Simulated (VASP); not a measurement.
# K2OsN2Cl4 (I4/mmm) in VASP: single point with r2SCAN

Aim: the single point of K2OsN2Cl4 with r2SCAN.

All numbers are computed with VASP 6.6.1; they aren't measurements. Logs are shortened: lines on timing, memory, paths and dates and some standing lists are left out, and cuts for length are marked.

### 1 The cell of the first run

Symmetry: I4/mmm, No. 139, tetragonal system. The conventional cell has a = 7.005 Å, b = 7.005 Å, c = 8.769 Å, α = 90.00°, β = 90.00°, γ = 90.00°. Within 2.5 Å of Os (site symmetry 4/mmm) lie 2 N at 1.86 Å and 4 Cl at 2.28 Å. N (site symmetry 4mm) has 1 Os at 1.86 Å within 2.5 Å. Within 4.4 Å of K (site symmetry -4m2) lie 8 Cl at 3.31 Å and 4 N at 3.52 Å and 4 Os at 4.13 Å and 2 K at 4.38 Å. Within 3.0 Å of Cl (site symmetry m2m) lie 1 Os at 2.28 Å and 2 N at 2.94 Å.

### 2 Single point, r2SCAN

The input, POSCAR:

```
K2OsN2Cl4
1.0
   -3.5026420000      3.5026420000      4.3845660000
    3.5026420000     -3.5026420000      4.3845660000
    3.5026420000      3.5026420000     -4.3845660000
Os N K Cl
1 2 2 4
Direct
    0.0000000000      0.0000000000      0.0000000000
    0.2120000000      0.2120000000      0.0000000000
    0.7880000000      0.7880000000      0.0000000000
    0.7500000000      0.2500000000      0.5000000000
    0.2500000000      0.7500000000      0.5000000000
    0.2300000000      0.2300000000      0.4600000000
    0.2300000000      0.7700000000      0.0000000000
    0.7700000000      0.7700000000      0.5400000000
    0.7700000000      0.2300000000      0.0000000000
```

The input, INCAR.step1:

```
SYSTEM = K2OsN2Cl4
  PREC = Accurate
  ENCUT = 520
  ISMEAR = 0
  SIGMA = 0.1087
  LREAL = .False.
  LASPH = .True.
  NELM = 60
  NBANDS = 42
  GGA = PE
  ALGO = Normal
  EDIFF = 1E-4
  LWAVE = .True.
  LCHARG = .False.
```

The input, INCAR.step2:

```
SYSTEM = K2OsN2Cl4
  PREC = Accurate
  ENCUT = 520
  EDIFF = 1E-6
  ISMEAR = 0
  SIGMA = 0.1087
  LREAL = .False.
  LASPH = .True.
  NELM = 60
  ALGO = Normal
  ISIF = 2
  LWAVE = .False.
  LCHARG = .True.
  METAGGA = R2SCAN
  LMIXTAU = .True.
  LELF = .True.
  LVHAR = .True.
  NBANDS = 42
  ISTART = 1
```

The input, KPOINTS:

```
regular mesh
0
Gamma
  7 7 7
  0 0 0
```

Potentials or basis: VASP PAW PBE potentials, release 64 (Os, N, K_sv, Cl).

The run is started by

```
> cat potpaw_PBE.64/Os/POTCAR potpaw_PBE.64/N/POTCAR potpaw_PBE.64/K_sv/POTCAR potpaw_PBE.64/Cl/POTCAR > POTCAR
> cp INCAR.step1 INCAR
> mpirun -np 1 vasp_std > vasp.out
> cp INCAR.step2 INCAR
> mpirun -np 1 vasp_std > vasp.out
```

OUTCAR:

```text
SYSTEM = K2OsN2Cl4
   PREC = Accurate
   ENCUT = 520
   EDIFF = 1E-6
   ISMEAR = 0
   LREAL = .False.
   LASPH = .True.
   NELM = 60
   ISIF = 2
   METAGGA = R2SCAN
   ISTART = 1

 ion  position               nearest neighbor table
   1  0.000  0.000  0.000-   2 1.86   3 1.86   7 2.28   9 2.28   8 2.28   6 2.28
   2  0.212  0.212  0.000-   1 1.86
   3  0.788  0.788  0.000-   1 1.86
   4  0.750  0.250  0.500-
   5  0.250  0.750  0.500-
   6  0.230  0.230  0.460-   1 2.28
   7  0.230  0.770  0.000-   1 2.28
   8  0.770  0.770  0.540-   1 2.28
   9  0.770  0.230  0.000-   1 2.28

  LATTYP: Found a body centered tetragonal cell.
 ALAT       =     7.0052840000
 C/A-ratio  =     1.2517882216

  Lattice vectors:

 A1 = (  -3.5026420000,   3.5026420000,   4.3845660000)
 A2 = (   3.5026420000,  -3.5026420000,   4.3845660000)
 A3 = (   3.5026420000,   3.5026420000,  -4.3845660000)

Analysis of symmetry for initial positions (statically):
=====================================================================
 Subroutine PRICEL returns:
 Original cell was already a primitive cell.

 Routine SETGRP: Setting up the symmetry group for a
 body centered tetragonal supercell.

 Subroutine GETGRP returns: Found 16 space group operations
 (whereof 16 operations were pure point group operations)
 out of a pool of 16 trial point group operations.

The static configuration has the point symmetry D_4h.

Analysis of symmetry for dynamics (positions and initial velocities):
=====================================================================
 Subroutine PRICEL returns:
 Original cell was already a primitive cell.

 Routine SETGRP: Setting up the symmetry group for a
 body centered tetragonal supercell.

 Subroutine GETGRP returns: Found 16 space group operations
 (whereof 16 operations were pure point group operations)
 out of a pool of 16 trial point group operations.

The dynamic configuration has the point symmetry D_4h.

 Subroutine INISYM returns: Found 16 space group operations
 (whereof 16 operations are pure point group operations),
 and found     1 'primitive' translations

----------------------------------------------------------------------------------------

                                     Primitive cell

  volume of cell :     215.1682

  direct lattice vectors                    reciprocal lattice vectors
    -3.502642000  3.502642000  4.384566000     0.000000000  0.142749387  0.114036372
     3.502642000 -3.502642000  4.384566000     0.142749387  0.000000000  0.114036372
     3.502642000  3.502642000 -4.384566000     0.142749387  0.142749387  0.000000000

  length of vectors
     6.615241565  6.615241565  6.615241565     0.182706546  0.182706546  0.201878120

  position of ions in fractional coordinates (direct lattice)
     0.000000000  0.000000000  0.000000000
     0.212000000  0.212000000  0.000000000
     0.788000000  0.788000000  0.000000000
     0.750000000  0.250000000  0.500000000
     0.250000000  0.750000000  0.500000000
     0.230000000  0.230000000  0.460000000
     0.230000000  0.770000000  0.000000000
     0.770000000  0.770000000  0.540000000
     0.770000000  0.230000000  0.000000000

  ion indices of the primitive-cell ions
   primitive index   ion index
                 1           1
                 2           2
                 3           3
                 4           4
                 5           5
                 6           6
                 7           7
                 8           8
                 9           9

----------------------------------------------------------------------------------------

 KPOINTS: regular mesh

Automatic generation of k-mesh.
 Grid dimensions read from file:
 generate k-points for:    7    7    7

 Generating k-lattice:

  Cartesian coordinates                     Fractional coordinates (reciprocal lattice)
     0.000000000  0.020392770  0.016290910     0.142857143  0.000000000  0.000000000
     0.020392770  0.000000000  0.016290910     0.000000000  0.142857143  0.000000000
     0.020392770  0.020392770  0.000000000     0.000000000  0.000000000  0.142857143

  Length of vectors
     0.026100935  0.026100935  0.028839731

  Shift w.r.t. Gamma in fractional coordinates (k-lattice)
     0.000000000  0.000000000  0.000000000

 Subroutine IBZKPT returns following result:
 ===========================================

 Found     40 irreducible k-points:

 Following reciprocal coordinates:
            Coordinates               Weight
  0.000000  0.000000  0.000000      1.000000
  0.142857  0.000000  0.000000      8.000000
  0.285714  0.000000  0.000000      8.000000
  0.428571  0.000000  0.000000      8.000000
  0.142857  0.142857  0.000000      8.000000
  0.285714  0.142857  0.000000     16.000000
[... 16 lines left out ...]
 -0.142857  0.285714  0.142857      8.000000
 -0.428571  0.428571  0.142857      8.000000
 [... further k-points ...]
   k-points           NKPTS =     40   k-points in BZ     NKDIM =     40   number of bands    NBANDS=     42
   number of dos      NEDOS =    301   number of ions     NIONS =      9
   total plane-waves  NPLWV = 125000
   dimension x,y,z NGX =    50 NGY =   50 NGZ =   50
   dimension x,y,z NGXF=   100 NGYF=  100 NGZF=  100
   ions per type =               1   2   2   4
   NGX,Y,Z   is equivalent  to a cutoff of  12.57, 12.57, 12.57 a.u.
   NGXF,Y,Z  is equivalent  to a cutoff of  25.13, 25.13, 25.13 a.u.
 SYSTEM =  K2OsN2Cl4
   PREC   = accura    normal or accurate (medium, high low for compatibility)
   ISTART =      1    job   : 0-new  1-cont  2-samecut
   ICHARG =      0    charge: 1-file 2-atom 10-const
   ISPIN  =      1    spin polarized calculation?
   LNONCOLLINEAR =      F non collinear calculations
   LSORBIT =      F    spin-orbit coupling
   LASPH  =      T    aspherical Exc in radial PAW
   ENCUT  =  520.0 eV  38.22 Ry    6.18 a.u.  12.30 12.30 12.30*2*pi/ulx,y,z
   NELM   =     60;   NELMIN=  2; NELMDL=  0     # of ELM steps
   EDIFF  = 0.1E-05   stopping-criterion for ELM
   LREAL  =      F    real-space projection
   EDIFFG = 0.1E-04   stopping-criterion for IOM
   NSW    =      0    number of steps for IOM
   IBRION =     -1    ionic relax: 0-MD 1-quasi-New 2-CG
   NFREE  =      0    steps in history (QN), initial steepest desc. (CG)
   ISIF   =      2    stress and relaxation
   ISYM   =      2    0-nonsym 1-usesym 2-fastsym
   POTIM  = 0.5000    time-step for ionic-motion
   TEBEG  =    0.0;   TEEND  =   0.0 temperature during run
   PSTRESS=    0.0 pullay stress
   NELECT =      64.0000    total number of electrons
   NUPDOWN=      -1.0000    fix difference up-down
   EMIN   =  10.00;   EMAX   =-10.00  energy-range for DOS
   EFERMI =   0.00;   METHOD = LEGACY
   ISMEAR =     0;   SIGMA  =   0.11  broadening in eV -4-tet -1-fermi 0-gaus
   EFERMI_NEDOS =   21; number of points for ismear=-14 and -15
   IALGO  =     38    algorithm
   IMIX   =      4    mixing-type and parameters
     AMIX     =   0.40;   BMIX     =  1.00
     AMIX_MAG =   1.60;   BMIX_MAG =  1.00
  volume/ion in A,a.u.               =      23.91       161.34
  Fermi-wavevector in a.u.,A,eV,Ry     =   1.092804  2.065099 16.248346  1.194220
  Thomas-Fermi vector in A             =   2.229076
   LORBIT       =      0    0 simple, 1 ext, 2 COOP (PROOUT), +10 PAW based schemes
   METAGGA = R2SCAN    functional components
   LHFCALC =     F    Hartree Fock is set to
   AEXX    =    0.0000 exact exchange contribution
   IVDW    =     0    specifies the selected vdW correction
   LEPSILON=     F    determine dielectric tensor
   LRPA    =     F    only Hartree local field effects (RPA)
 non-spin polarized calculation
 Gauss-broadening in eV      SIGMA  =   0.11
  energy-cutoff  :      520.00
  volume of cell :      215.17
 maximum number of plane-waves:      5822
 NGX is ok and might be reduce to    50

 number of electron      63.9999997 magnetization

 Free energy of the ion-electron system (eV)
  ---------------------------------------------------
  ext. energy  EPLUGINS =         0.00000000
  ---------------------------------------------------
  free energy    TOTEN  =      -110.71901731 eV

  energy without entropy =     -110.61552106  energy(sigma->0) =     -110.66726919

 E-fermi :   0.2448     XC(G=0):  -8.8356

 val. band max:        0.2404293710   @ k =  -0.1429  -0.1429   0.1429
 cond. band min:       0.2464373175   @ k =  -0.2857   0.2857   0.1429
 fundamental gap:      0.0060079465
 Fermi energy:         0.2447515281

 k-point     1 :       0.0000    0.0000    0.0000
  band No.  band energies     occupation
      1     -29.7366      2.00000
      2     -29.7312      2.00000
      3     -15.8049      2.00000
      4     -15.0211      2.00000
      5     -14.9364      2.00000
      6     -14.9364      2.00000
[... 34 lines left out ...]
     41       7.7321      0.00000
     42       7.8474      0.00000

 k-point     2 :       0.1429    0.0000    0.0000
  band No.  band energies     occupation
      1     -29.7363      2.00000
      2     -29.7314      2.00000
      3     -15.7964      2.00000
      4     -15.0314      2.00000
      5     -14.9558      2.00000
      6     -14.9308      2.00000
[... 34 lines left out ...]
     41       7.8669      0.00000
     42       8.0190      0.00000

 k-point     3 :       0.2857    0.0000    0.0000
  band No.  band energies     occupation
      1     -29.7355      2.00000
      2     -29.7321      2.00000
      3     -15.7758      2.00000
      4     -15.0508      2.00000
      5     -15.0004      2.00000
      6     -14.9219      2.00000
[... 897 lines left out ...]
      4     -15.0664      2.00000
      5     -15.0316      2.00000
      6     -14.9102      2.00000
[... 34 lines left out ...]
     41       8.2725      0.00000
     42       8.3925      0.00000

 k-point    24 :      -0.4286    0.4286    0.1429
  band No.  band energies     occupation
      1     -29.7355      2.00000
      2     -29.7319      2.00000
      3     -15.7331      2.00000
      4     -15.1148      2.00000
      5     -14.9960      2.00000
      6     -14.9569      2.00000
[... 34 lines left out ...]
     41       8.5924      0.00000
     42       8.6353      0.00000

 [... further k-points ...]

------------------------ aborting loop because EDIFF is reached ----------------------------------------

  FORCE on cell =-STRESS in cart. coord.  units (eV):
  Direction    XX          YY          ZZ          XY          YZ          ZX
  --------------------------------------------------------------------------------------
  -------------------------------------------------------------------------------------
  Total        7.1943964      7.1943964     -7.4497750      0.0000000      0.0000000      0.0000000
  in kB       53.5706409     53.5706409    -55.4722311      0.0000000      0.0000000      0.0000000
  external PRESSURE =      17.2230169 kB  Pullay stress =       0.0000000 kB

 VOLUME and BASIS-vectors are now :
 -----------------------------------------------------------------------------
  energy-cutoff  :      520.00
  volume of cell :      215.17
      direct lattice vectors                 reciprocal lattice vectors
    -3.502642000  3.502642000  4.384566000     0.000000000  0.142749387  0.114036372
     3.502642000 -3.502642000  4.384566000     0.142749387  0.000000000  0.114036372
     3.502642000  3.502642000 -4.384566000     0.142749387  0.142749387  0.000000000

 POSITION                                       TOTAL-FORCE (eV/Angst)
 -----------------------------------------------------------------------------------
      0.00000      0.00000      0.00000         0.000000      0.000000     -0.000000
      0.00000      0.00000      1.85906         0.000000      0.000000     -1.756410
      0.00000      0.00000      6.91008         0.000000      0.000000      1.756410
      0.00000      3.50264      2.19228         0.000000      0.000000     -0.000000
      3.50264      0.00000      2.19228         0.000000      0.000000     -0.000000
      1.61122      1.61122     -0.00000         1.428468      1.428468     -0.000000
      1.89143     -1.89143      4.38457        -1.428468      1.428468     -0.000000
      1.89143      1.89143      4.38457        -1.428468     -1.428468      0.000000
     -1.89143      1.89143      4.38457         1.428468     -1.428468      0.000000
 -----------------------------------------------------------------------------------
    total drift:                                0.000000      0.000000     -0.000000

  FREE ENERGIE OF THE ION-ELECTRON SYSTEM (eV)
  ---------------------------------------------------
  free  energy   TOTEN  =      -110.7190173132 eV

  energy  without entropy=     -110.6155210646  energy(sigma->0) =     -110.66726919
```

It took 30 min on 1 thread of Intel Xeon 6975P-C, shared host; peak memory 0.6 GiB.

Results:

```
Free energy            : -110.7190 eV
Pressure               : 1.7 GPa
Largest force          : 2.020 eV/Å
Band gap on the k mesh : zero (bands 32 and 33 overlap by 0.33 eV)
```

Forces on the atoms (eV/Å):
```
Os   0.000  0.000  0.000
N    0.000  0.000 -1.756
N    0.000  0.000  1.756
K    0.000  0.000  0.000
K    0.000  0.000  0.000
Cl   1.428  1.428  0.000
Cl  -1.428  1.428  0.000
Cl  -1.428 -1.428  0.000
Cl   1.428 -1.428  0.000
```

Stress tensor (GPa, compression positive):
```
 5.36  0.00  0.00
 0.00  5.36  0.00
 0.00  0.00 -5.55
```

Caveat: the stress differs along the axes, from -6 to 5 GPa; the PAW data sets were made with another functional, which shifts forces and pressure a little; spin-orbit coupling is left out, which moves the levels of the heavy elements.
